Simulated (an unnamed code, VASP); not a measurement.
# TiTe2: VASP beside the unnamed code

```
CELL_PARAMETERS angstrom
3.76083 0.00000 0.00000
-1.88041 3.25697 0.00000
0.00000 0.00000 32.00000
ATOMIC_POSITIONS crystal
Ti 0.00000 0.00000 0.50000
Te 0.33333 0.66667 0.55600
Te 0.33333 0.66667 0.44400
```

Change from the starting cell: biaxial strain +0.020, atoms relaxed.

Alike in both runs: task relaxation of the atoms; functional PBE; dispersion D3(BJ); k mesh 12 × 12 × 1; occupations gaussian, width 0.01 eV; no spin polarisation.

```csv
,VASP,unnamed code
version,VASP 6.6.1,unnamed code
potentials or method,"VASP PAW PBE potentials, release 64 (Ti_sv, Te), cutoff 450 eV","scalar-relativistic, plane waves, PAW"
valence electrons in the cell,24,44
```

|  | VASP | unnamed code | unnamed code less VASP |
| --- | --- | --- | --- |
| gap on the k mesh at the Fermi level, each at its own relaxed structure (eV) | 0.22 | 0.23 | +0.005 |

VASP's potentials hold 24 valence electrons a cell and the unnamed code's 44, so a difference there can come from the potentials and not from the codes. The unnamed code's warnings: stress scf threshold loose.

Spin-orbit coupling is off throughout.
